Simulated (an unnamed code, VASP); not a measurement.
**Two plane-wave programs on Pt4C**

The input INCAR:

```
  ALGO = Normal
  DIPOL = 0.5 0.5 0.320
  EDIFF = 1E-6
  ENCUT = 520
  GGA = PS
  GGA_COMPAT = F
  IDIPOL = 3
  ISIF = 2
  ISMEAR = 0
  ISPIN = 2
  LASPH = T
  LCHARG = F
  LDIPOL = T
  LMAXMIX = 4
  LORBIT = 11
  LREAL = F
  LWAVE = F
  MAGMOM = 0 0 0 0 2
  NBANDS = 34
  NELM = 200
  NELMDL = -8
  PREC = Accurate
  SIGMA = 0.1
```

File KPOINTS:

```
k-points
0
Gamma
  10 7 1
```

File POSCAR:

```
Pt4C
1.0
    2.7704032196      0.0000000000      0.0000000000
    0.0000000000      3.9179418064      0.0000000000
    0.0000000000      0.0000000000     21.0969749094
Pt C
4 1
Direct
    0.5000000000      0.5000000000      0.1896006426
    0.0000000000      0.0000000000      0.2552594214
    0.5000000000      0.5000000000      0.3256256435
    0.0000000000      0.0000000000      0.3837979115
    0.0000000000      0.3333333333      0.4463661236
```

Input for the unnamed code:

```yaml
crystal:
  lattice:
    - [2.7704032196, 0.0, 0.0]
    - [0.0, 3.9179418064, 0.0]
    - [0.0, 0.0, 21.0969749094]
  atoms:
    - { symbol: Pt, position: [0.5, 0.5, 0.1896006426] }
    - { symbol: Pt, position: [0.0, 0.0, 0.2552594214] }
    - { symbol: Pt, position: [0.5, 0.5, 0.3256256435] }
    - { symbol: Pt, position: [0.0, 0.0, 0.3837979115] }
    - { symbol: C, position: [0.0, 0.3333333333, 0.4463661236], spin: 2.0 }
basis:
  ecutwfc: 420
kpoints:
  mp_grid: { grid: [10, 7, 1] }
hamiltonian:
  xc: pbesol
  pseudopotentials: { kind: paw, paw: { folder: soft_1 } }
scf:
  occupations: { method: gaussian, width: 0.1 }
output:
  forces: true
  eigenvalues: true
  populations: true
magnetization:
  spin_polarized: true
efield:
  axis: 3
  dipole_correction: true
  ramp_width: 0.04
```

Alike in both runs: task single point; functional PBEsol; k mesh 10 × 7 × 1; occupations gaussian, width 0.1 eV; collinear spin.

|  | VASP | unnamed code |
| --- | --- | --- |
| version | VASP 6.6.1 | unnamed code |
| potentials or method | VASP PAW PBE potentials, release 64 (Pt, C) | scalar-relativistic, plane waves, PAW |
| plane-wave cutoff (eV) | 520 | 420 |
| valence electrons in the cell | 44 | 76 |

```tsv
	VASP	unnamed code	unnamed code less VASP
gap on the k mesh at the Fermi level (eV)	none	none	-
rms of the force components (eV/Å)	0.967	1.021	+0.0541
net moment per atom (μB)	0.00	0.00	0.000
```

VASP's potentials were made for PBE, not for PBEsol, and the unnamed code warns of the same on its side. Atom by atom the forces differ by 0.065 eV/Å (rms over components). A gap of «none» marks a metal or a gap that the smearing closes. The functional is the same, so the differences come from potentials, cutoffs and numerics. VASP's potentials hold 44 valence electrons a cell and the unnamed code's 76, so a difference there can come from the potentials and not from the codes. The unnamed code's warnings: seeded moment not kept.

Spin-orbit coupling is off throughout.

Run times:

|  | unnamed code | VASP |
| --- | --- | --- |
| wall time | 65 s | not given |
| run on | 1 thread | 1 core |
| processor | Arm Neoverse V2 | Intel Xeon 8481C |
| launch command | `dft run input.yaml --threads 1 --pin off --max-ram 3072MiB --backend cpu --events-out ev --progress --plain --runs-dir out` | `mpirun -np 1 vasp_std > vasp.out` |

Each time is that of a single run on a host shared with other jobs, which can slow it. A run may also have computed things that aren't shown. The unnamed code was a development build.
